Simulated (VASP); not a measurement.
Write the native input for VASP 6.6.1 that does the following.

* Task: single point
* Functional: LDA
* Potentials or basis: VASP PAW LDA potentials, release 64 (Si)
* Cutoff: 520 eV
* k mesh: 12 × 12 × 6
* Occupations: gaussian, width 0.03 eV
* Spin: no spin polarisation
* Dipole correction: no
* Further INCAR settings: ALGO = Normal; EDIFF = 1e-06; NBANDS = 16

The structure of Si lies in POSCAR:

```
Si
1.0
    4.0952913888      0.0000000000      0.0000000000
   -2.0476456944      3.5466263786      0.0000000000
    0.0000000000      0.0000000000      5.4192990949
Si
4
Direct
    0.3333333333      0.6666666667      0.0868883759
    0.6666666667      0.3333333333      0.5868883759
    0.3333333333      0.6666666667      0.4131116241
    0.6666666667      0.3333333333      0.9131116241
```

This isn't the form of Si at room conditions, which is diamond.

This cell differs from its parent crystal: atoms shifted along a free coordinate, c/a of the conventional cell at fixed volume 1.3233.

The input as run:

INCAR

```
PREC     = Accurate       # precision mode
ENCUT    = 520            # plane-wave cutoff, eV
EDIFF    = 1E-6           # SCF threshold, eV
ISMEAR   = 0              # smearing method
SIGMA    = 0.03           # smearing width, eV
LREAL    = False          # projectors in reciprocal space
LASPH    = True           # aspherical terms in the spheres
NELM     = 80             # most SCF steps
ALGO     = Normal         # electronic algorithm
ISIF     = 2              # what is computed and relaxed
LWAVE    = False          # write WAVECAR
LCHARG   = True           # write CHGCAR
GGA      = CA             # functional
LELF     = True           # ELF
LVHAR    = True         
NBANDS   = 16             # bands
```

KPOINTS

```
Automatic mesh
0
Gamma
  12 12 6
```

Potentials or basis: VASP PAW LDA potentials, release 64 (Si).

The run is started by

```console
$ cat potpaw_LDA.64/Si/POTCAR > POTCAR
$ mpirun -np 1 vasp_std > vasp.out
```

Results of the run:

| Property | Result |
| --- | --- |
| Pressure | 29.3 GPa |
| Largest force | 16.490 eV/Å |
| Band gap on the k mesh | zero (bands 8 and 9 overlap by 0.55 eV) |

Caveat: the stress differs along the axes, from -16 to 119 GPa; semilocal functionals underestimate gaps, and a narrow one can read as zero; forces of over 1 eV/Å act on the atoms, so gaps and moduli don't describe the material at rest.

Wall time 40 s on 1 thread of AMD EPYC 9R45 96-Core Processor (Zen 5) (shared host), peak memory 0.16 GiB.
